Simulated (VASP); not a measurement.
Write the native input for VASP 6.6.1 that does the following.

- Task: single point
- Functional: PBE
- Potentials or basis: VASP PAW PBE potentials, release 64 (Zn, Ge_d)
- Cutoff: 500 eV
- k mesh: 6 × 6 × 2
- Occupations: gaussian, width 0.1 eV
- Spin: no spin polarisation
- Dipole correction: no
- Further INCAR settings: ALGO = Normal; EDIFF = 1e-06; NBANDS = 42

The structure of ZnGe4 lies in POSCAR:

```
ZnGe4
1.0
    3.4160249003      0.0000000000      0.0000000000
   -1.7080124501      2.9583643436      0.0000000000
    0.0000000000      0.0000000000      9.4900304644
Zn Ge
1 4
Direct
    0.0000000000      0.0000000000      0.0000000000
    0.3333333333      0.6666666667      0.8061233430
    0.3333333333      0.6666666667      0.3953307439
    0.6666666667      0.3333333333      0.1938766570
    0.6666666667      0.3333333333      0.6046692561
```

The cell was generated, and may not be a known phase.

The input as run:

INCAR

```
PREC = Accurate ; ENCUT = 500
EDIFF = 1E-6 ; ISMEAR = 0
SIGMA = 0.1 ; LREAL = False
LASPH = True ; NELM = 120
ALGO = Normal ; ISIF = 2
LWAVE = False ; LCHARG = False
GGA = PE ; NBANDS = 42
GGA_COMPAT = False
```

KPOINTS

```
regular mesh
0
Gamma
  6 6 2
```

Potentials or basis: VASP PAW PBE potentials, release 64 (Zn, Ge_d).

Command:

```bash
$ cat potpaw_PBE.64/Zn/POTCAR potpaw_PBE.64/Ge_d/POTCAR > POTCAR
$ mpirun -np 1 vasp_std > vasp.out
```

Results of the run:

| Property | Result |
| --- | --- |
| Pressure | 0.2 GPa |
| Largest force | 0.082 eV/Å |
| Band gap on the k mesh | zero (bands 34 and 35 overlap by 5.58 eV) |

Wall time 85 s on 1 thread of Intel Xeon 8481C (shared host), peak memory 0.23 GiB.
